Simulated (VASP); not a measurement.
# Ho2O (C2/c) in VASP: relaxation of cell and atoms with PBE

Aim: the relaxation of cell and atoms of Ho2O with PBE.

Program: VASP 6.6.1. These are calculated values, not measurements. Logs are shortened: lines on timing, memory, paths and dates and some standing lists are left out, and cuts for length are marked.

**1. The cell of the first run**

Symmetry: C2/c, No. 15, monoclinic system. The conventional cell has a = 8.799 Å, b = 5.029 Å, c = 6.059 Å, α = 90.00°, β = 121.53°, γ = 90.00°. Within 3.8 Å of Ho (site symmetry 1) lie 7 Ho at 2.89 to 3.15 Å and 5 O at 2.91 to 3.07 Å. O (site symmetry 2) has 10 Ho at 2.91 to 3.07 Å and 2 O at 3.15 Å within 3.8 Å.

The cell was generated, and may not be a known phase.

**2. Relaxation of cell and atoms, PBE**

INCAR reads:

```
PREC = Accurate ; ENCUT = 600
EDIFF = 1E-7 ; ISMEAR = 0
SIGMA = 0.2 ; LREAL = False
LASPH = True ; NELM = 200
ALGO = Normal ; ISIF = 3
LWAVE = False ; LCHARG = False
GGA = PE ; IBRION = 2
NSW = 36 ; EDIFFG = -0.08
GGA_COMPAT = False ; NELMIN = 4
LMAXMIX = 6
```

KPOINTS reads:

```
regular mesh
0
Gamma
  4 4 3
```

POSCAR reads:

```
Ho2O
1.0
    4.3997252200     -2.5143670100      0.0000000000
    4.3997252200      2.5143670100      0.0000000000
   -3.1684070500      0.0000000000      5.1650252300
Ho O
4 2
Direct
    0.7528577500      0.5780146700      0.7404491300
    0.4219853300      0.2471422500      0.7595508700
    0.5780146700      0.7528577500      0.2404491300
    0.2471422500      0.4219853300      0.2595508700
    0.9152332600      0.0847667400      0.2500000000
    0.0847667400      0.9152332600      0.7500000000
```

Potentials or basis: VASP PAW PBE potentials, release 64 (Ho_3, O), 4f in core.

Started as:

```
cat potpaw_PBE.64/Ho_3/POTCAR potpaw_PBE.64/O/POTCAR > POTCAR
mpirun -np 1 vasp_std > vasp.out
```

OUTCAR:

```text
PREC = Accurate
   ENCUT = 600
   EDIFF = 1E-7
   ISMEAR = 0
   LREAL = False
   LASPH = True
   NELM = 200
   ISIF = 3
   GGA = PE
   IBRION = 2
   NSW = 36
   EDIFFG = -0.08
   NELMIN = 4

 ion  position               nearest neighbor table
   1  0.753  0.578  0.740-   2 2.89   2 2.89   2 2.97   4 2.98   4 3.14   3 3.15   3 3.15
   2  0.422  0.247  0.760-   1 2.89   1 2.89   1 2.97   3 2.98   3 3.14   4 3.15   4 3.15
   3  0.578  0.753  0.240-   4 2.89   4 2.89   4 2.97   2 2.98   2 3.14   1 3.15   1 3.15
   4  0.247  0.422  0.260-   3 2.89   3 2.89   3 2.97   1 2.98   1 3.14   2 3.15   2 3.15
   5  0.915  0.085  0.250-
   6  0.085  0.915  0.750-

  LATTYP: Found a base centered monoclinic cell.
 ALAT       =     8.7994504400
 B/A-ratio  =     0.5714827368
 C/A-ratio  =     0.6886108152
 COS(beta)  =    -0.5228914999

  Lattice vectors:

 A1 = (   4.3997252200,  -2.5143670100,   0.0000000000)
 A2 = (   4.3997252200,   2.5143670100,   0.0000000000)
 A3 = (  -3.1684070500,   0.0000000000,   5.1650252300)

Analysis of symmetry for initial positions (statically):
=====================================================================
 Subroutine PRICEL returns:
 Original cell was already a primitive cell.

 Routine SETGRP: Setting up the symmetry group for a
 base centered monoclinic supercell.

 Subroutine GETGRP returns: Found  4 space group operations
 (whereof  2 operations were pure point group operations)
 out of a pool of  4 trial point group operations.

The static configuration has the point symmetry S_2 .
 The point group associated with its full space group is C_2h.

Analysis of symmetry for dynamics (positions and initial velocities):
=====================================================================
 Subroutine PRICEL returns:
 Original cell was already a primitive cell.

 Routine SETGRP: Setting up the symmetry group for a
 base centered monoclinic supercell.

 Subroutine GETGRP returns: Found  4 space group operations
 (whereof  2 operations were pure point group operations)
 out of a pool of  4 trial point group operations.

The dynamic configuration has the point symmetry S_2 .
 The point group associated with its full space group is C_2h.

 Subroutine INISYM returns: Found  4 space group operations
 (whereof  2 operations are pure point group operations),
 and found     1 'primitive' translations

----------------------------------------------------------------------------------------

                                     Primitive cell

  volume of cell :     114.2764

  direct lattice vectors                    reciprocal lattice vectors
     4.399725220 -2.514367010  0.000000000     0.113643461 -0.198857207  0.069712872
     4.399725220  2.514367010  0.000000000     0.113643461  0.198857207  0.069712872
    -3.168407050  0.000000000  5.165025230     0.000000000  0.000000000  0.193609896

  length of vectors
     5.067506633  5.067506633  6.059396741     0.239413678  0.239413678  0.193609896

  position of ions in fractional coordinates (direct lattice)
     0.752857750  0.578014670  0.740449130
     0.421985330  0.247142250  0.759550870
     0.578014670  0.752857750  0.240449130
     0.247142250  0.421985330  0.259550870
     0.915233260  0.084766740  0.250000000
     0.084766740  0.915233260  0.750000000

  ion indices of the primitive-cell ions
   primitive index   ion index
                 1           1
                 2           2
                 3           3
                 4           4
                 5           5
                 6           6

----------------------------------------------------------------------------------------

 KPOINTS: regular mesh

Automatic generation of k-mesh.
 Grid dimensions read from file:
 generate k-points for:    4    4    3

 Generating k-lattice:

  Cartesian coordinates                     Fractional coordinates (reciprocal lattice)
     0.028410865 -0.049714302  0.017428218     0.250000000  0.000000000  0.000000000
     0.028410865  0.049714302  0.017428218     0.000000000  0.250000000  0.000000000
     0.000000000  0.000000000  0.064536632     0.000000000  0.000000000  0.333333333

  Length of vectors
     0.059853420  0.059853420  0.064536632

  Shift w.r.t. Gamma in fractional coordinates (k-lattice)
     0.000000000  0.000000000  0.000000000

 Subroutine IBZKPT returns following result:
 ===========================================

 Found     17 irreducible k-points:

 Following reciprocal coordinates:
            Coordinates               Weight
  0.000000  0.000000  0.000000      1.000000
  0.250000  0.000000 -0.000000      4.000000
  0.500000  0.000000 -0.000000      2.000000
  0.250000  0.250000 -0.000000      2.000000
  0.500000  0.250000 -0.000000      4.000000
 -0.250000  0.250000  0.000000      2.000000
[... 9 lines left out ...]
 -0.250000  0.500000  0.333333      4.000000
 -0.250000 -0.250000  0.333333      2.000000
   k-points           NKPTS =     17   k-points in BZ     NKDIM =     17   number of bands    NBANDS=     28
   number of dos      NEDOS =    301   number of ions     NIONS =      6
   total plane-waves  NPLWV =  76800
   dimension x,y,z NGX =    40 NGY =   40 NGZ =   48
   dimension x,y,z NGXF=    80 NGYF=   80 NGZF=   96
   ions per type =               4   2
   NGX,Y,Z   is equivalent  to a cutoff of  13.12, 13.12, 13.17 a.u.
   NGXF,Y,Z  is equivalent  to a cutoff of  26.25, 26.25, 26.34 a.u.
 SYSTEM =  unknown system
   PREC   = accura    normal or accurate (medium, high low for compatibility)
   ISTART =      0    job   : 0-new  1-cont  2-samecut
   ICHARG =      2    charge: 1-file 2-atom 10-const
   ISPIN  =      1    spin polarized calculation?
   LNONCOLLINEAR =      F non collinear calculations
   LSORBIT =      F    spin-orbit coupling
   LASPH  =      T    aspherical Exc in radial PAW
   ENCUT  =  600.0 eV  44.10 Ry    6.64 a.u.  10.12 10.12 12.10*2*pi/ulx,y,z
   NELM   =    200;   NELMIN=  4; NELMDL= -5     # of ELM steps
   EDIFF  = 0.1E-06   stopping-criterion for ELM
   LREAL  =      F    real-space projection
   EDIFFG = -.8E-01   stopping-criterion for IOM
   NSW    =     36    number of steps for IOM
   IBRION =      2    ionic relax: 0-MD 1-quasi-New 2-CG
   NFREE  =      1    steps in history (QN), initial steepest desc. (CG)
   ISIF   =      3    stress and relaxation
   ISYM   =      2    0-nonsym 1-usesym 2-fastsym
   POTIM  = 0.5000    time-step for ionic-motion
   TEBEG  =    0.0;   TEEND  =   0.0 temperature during run
   PSTRESS=    0.0 pullay stress
   NELECT =      48.0000    total number of electrons
   NUPDOWN=      -1.0000    fix difference up-down
   EMIN   =  10.00;   EMAX   =-10.00  energy-range for DOS
   EFERMI =   0.00;   METHOD = LEGACY
   ISMEAR =     0;   SIGMA  =   0.20  broadening in eV -4-tet -1-fermi 0-gaus
   EFERMI_NEDOS =   21; number of points for ismear=-14 and -15
   IALGO  =     38    algorithm
   IMIX   =      4    mixing-type and parameters
     AMIX     =   0.40;   BMIX     =  1.00
     AMIX_MAG =   1.60;   BMIX_MAG =  1.00
  volume/ion in A,a.u.               =      19.05       128.53
  Fermi-wavevector in a.u.,A,eV,Ry     =   1.226035  2.316871 20.451773  1.503163
  Thomas-Fermi vector in A             =   2.361051
   LORBIT       =      0    0 simple, 1 ext, 2 COOP (PROOUT), +10 PAW based schemes
   GGA     = PE    functional components
   LHFCALC =     F    Hartree Fock is set to
   AEXX    =    0.0000 exact exchange contribution
   IVDW    =     0    specifies the selected vdW correction
   LEPSILON=     F    determine dielectric tensor
   LRPA    =     F    only Hartree local field effects (RPA)
 conjugate gradient relaxation of ions
 non-spin polarized calculation
 Gauss-broadening in eV      SIGMA  =   0.20
  energy-cutoff  :      600.00
  volume of cell :      114.28
 maximum number of plane-waves:      3828
   NGX = 21   NGY = 21   NGZ = 25

--------------------------------------- Ionic step        1  -------------------------------------------

 number of electron      48.0000003 magnetization

 Free energy of the ion-electron system (eV)
  ---------------------------------------------------
  ext. energy  EPLUGINS =         0.00000000
  ---------------------------------------------------
  free energy    TOTEN  =       -28.52097619 eV

  energy without entropy =      -28.40940703  energy(sigma->0) =      -28.46519161

------------------------ aborting loop because EDIFF is reached ----------------------------------------

  FORCE on cell =-STRESS in cart. coord.  units (eV):
  Direction    XX          YY          ZZ          XY          YZ          ZX
  --------------------------------------------------------------------------------------
  -------------------------------------------------------------------------------------
  Total        1.9259710      3.6249781      1.8055162      0.0000000      0.0000000     -6.5651530
  in kB       27.0024805     50.8228842     25.3136817      0.0000000      0.0000000    -92.0446962
  external PRESSURE =      34.3796822 kB  Pullay stress =       0.0000000 kB
[... 101 lines left out ...]
  FREE ENERGIE OF THE ION-ELECTRON SYSTEM (eV)
  ---------------------------------------------------
  free  energy   TOTEN  =       -30.6932548322 eV

  energy  without entropy=      -30.6013961562  energy(sigma->0) =      -30.64732549

[... ionic steps 4 to 25 ...]

--------------------------------------- Ionic step       26  -------------------------------------------

 number of electron      47.9999997 magnetization

------------------------ aborting loop because EDIFF is reached ----------------------------------------

  FORCE on cell =-STRESS in cart. coord.  units (eV):
  Direction    XX          YY          ZZ          XY          YZ          ZX
  --------------------------------------------------------------------------------------
  -------------------------------------------------------------------------------------
  Total       -0.1342569      0.4888120     -0.4623574      0.0000000      0.0000000     -0.2012223
  in kB       -1.8382763      6.6929240     -6.3307010      0.0000000      0.0000000     -2.7551814
  external PRESSURE =      -0.4920178 kB  Pullay stress =       0.0000000 kB
[... 65 lines left out ...]
  energy  without entropy=      -39.1330559348  energy(sigma->0) =      -39.16701656

--------------------------------------- Ionic step       28  -------------------------------------------

 number of electron      47.9999999 magnetization

 Free energy of the ion-electron system (eV)
  ---------------------------------------------------
  ext. energy  EPLUGINS =         0.00000000
  ---------------------------------------------------
  free energy    TOTEN  =       -39.20733334 eV

  energy without entropy =      -39.13923975  energy(sigma->0) =      -39.17328655

 E-fermi :   4.4059     XC(G=0): -10.7681

 val. band max:        4.3373392626   @ k =   0.5000   0.0000  -0.0000
 cond. band min:       4.4066129597   @ k =   0.0000   0.0000   0.3333
 fundamental gap:      0.0692736971
 Fermi energy:         4.4059001205

 k-point     1 :       0.0000    0.0000    0.0000
  band No.  band energies     occupation
      1     -20.0152      2.00000
      2     -19.9927      2.00000
      3     -19.9443      2.00000
      4     -19.8942      2.00000
      5     -19.8349      2.00000
      6     -19.6454      2.00000
[... 549 lines left out ...]
  FREE ENERGIE OF THE ION-ELECTRON SYSTEM (eV)
  ---------------------------------------------------
  free  energy   TOTEN  =       -39.2073333433 eV

  energy  without entropy=      -39.1392397547  energy(sigma->0) =      -39.17328655

 reached required accuracy - stopping structural energy minimisation
```

Run time: 18 min. Hardware: 1 thread of Intel Xeon 6975P-C (Granite Rapids), shared host; peak memory 0.34 GiB.

Results:

```
Free energy                           : -39.2073 eV
Relaxed volume                        : 19.53 Å³/atom
Relaxed cell                          : a = 6.210 Å, b = 6.210 Å, c = 6.218 Å, α = 135.32°, β = 135.32°, γ = 64.44°
Space group after relaxing (to 0.1 Å) : Fddd (No. 70)
Energy gained by relaxing             : 1781.1 meV/atom
Ionic steps                           : 28
Pressure after relaxing               : -0.4 GPa
Largest force after relaxing          : 0.073 eV/Å
Band gap on the k mesh                : zero (bands 24 and 25 overlap by 1.12 eV)
```

Forces on the atoms (eV/Å):
```
Ho  -0.006  0.032  0.046
Ho   0.006  0.032 -0.046
Ho  -0.006 -0.032  0.046
Ho   0.006 -0.032 -0.046
O    0.000  0.073  0.000
O    0.000 -0.073  0.000
```

Stress tensor (GPa, compression positive):
```
-0.45  0.00 -0.15
 0.00 -0.15  0.00
-0.15  0.00 -0.47
```

Step by step:
```tsv
step	energy change (eV)	largest force (eV/Å)	pressure (GPa)	volume (Å³)
1	0.0000	1.5439	3.44	114.28
2	-1.1847	1.3973	-0.24	120.83
3	-2.1723	0.5601	-4.64	130.73
4	-2.8906	0.8440	-4.03	129.11
5	-3.3130	1.5814	-2.73	126.61
6	-4.3575	2.0438	-1.23	121.92
7	-6.0998	3.0010	10.72	104.97
8	-6.7421	2.5218	8.73	106.76
9	-7.3213	1.9417	6.34	109.97
10	-8.0005	1.8212	1.75	114.22
11	-8.8610	1.5463	-6.47	125.56
12	-8.9030	1.4740	-7.64	128.04
13	-9.4808	0.8677	-2.87	122.12
14	-9.5616	0.4789	0.34	119.10
15	-9.7204	0.4030	0.51	118.57
16	-10.1106	0.5596	1.64	116.66
17	-10.2234	1.2664	7.15	111.40
18	-10.3286	0.8777	4.32	113.75
19	-10.4601	0.7235	2.51	115.18
20	-10.5657	0.4944	-0.52	118.12
21	-10.5663	0.5058	-0.35	117.92
22	-10.5972	0.4438	-0.15	117.60
23	-10.6554	0.2885	0.51	116.63
24	-10.6166	0.2201	2.11	114.60
25	-10.6649	0.1989	0.98	115.99
26	-10.6775	0.1450	-0.05	117.01
27	-10.6800	0.1084	-0.74	117.73
28	-10.6864	0.0734	-0.36	117.19
```

Final structure:
```xyz
6
Lattice="5.2279 -3.3109 -0.5189 5.2279 3.3109 -0.5189 -4.8680 0.0000 3.8684" Properties=species:S:1:pos:R:3 pbc="T T T"
Ho    4.3438   -0.8338    2.1031
Ho   -1.1899   -0.8338    2.6617
Ho    6.7778    0.8338    0.1689
Ho    1.2440    0.8338    0.7275
O     4.0109   -2.4999    0.4482
O     1.5769    2.4999    2.3824
```

Caveat: the k points lie up to 0.36 Å⁻¹ apart in the final cell, too coarse for converged energies and pressures of a metal; a cell axis changed by over 15 % at a fixed basis, so the end point is rough; spin-orbit coupling is left out, which moves the levels of the heavy elements; the 4f electrons are frozen in the core, so they carry no moment and show no levels; the run has no spin polarisation; the relaxation stopped at a loose force limit of 0.08 eV/Å, so its end isn't a converged minimum. Spin polarisation is off, so any magnetic state and its effect on volume and gap are missing.

The gap in the log of VASP goes by the Fermi energy; the results here count the filled bands.